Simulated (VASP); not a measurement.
BeTe:

```
CELL_PARAMETERS angstrom
0.00000 2.77000 2.77000
2.77000 0.00000 2.77000
2.77000 2.77000 0.00000
ATOMIC_POSITIONS crystal
Be 0.00000 0.00000 0.00000
Te 0.25000 0.25000 0.25000
```

* Program: VASP 6.6.1
* Task: relaxation of cell and atoms
* Functional: r2SCAN
* Potentials or basis: VASP PAW PBE potentials, release 64 (Be, Te)
* Cutoff: 660 eV
* k mesh: 5 × 5 × 5
* Occupations: methfessel-paxton, width 0.01 eV
* Spin: no spin polarisation

At the start: pressure 4.6 GPa; volume 21.25 Å³/atom.

Problem. Where does the relaxation end?

Solution. Over 3 steps the energy falls by 20.3 meV/atom and the volume is 22.74 Å³/atom (+7.0 %); space group F-43m (No. 216, to 0.1 Å) before and after.

Step by step:
```tsv
step	energy change (eV)	largest force (eV/Å)	pressure (GPa)	volume (Å³)
1	0.0000	0.0000	4.61	42.51
2	-0.0374	0.0000	-1.12	46.38
3	-0.0406	0.0000	0.01	45.48
```

Final structure:
```
Be Te
1.0
     0.00000    2.83310    2.83310
     2.83310    0.00000    2.83310
     2.83310    2.83310    0.00000
Be Te
1 1
Direct
  0.00000 0.00000 0.00000
  0.25000 0.25000 0.25000
```

Caveat: the PAW data sets were made with another functional, which shifts forces and pressure a little.

The r2SCAN cell relaxation behind this (2 atoms in its input) took 3.6 min (wall time) on one MPI rank of Intel Xeon 8259CL. Command: `mpirun -np 1 vasp_std > vasp.out`. The host was shared with other jobs, which can slow a run.
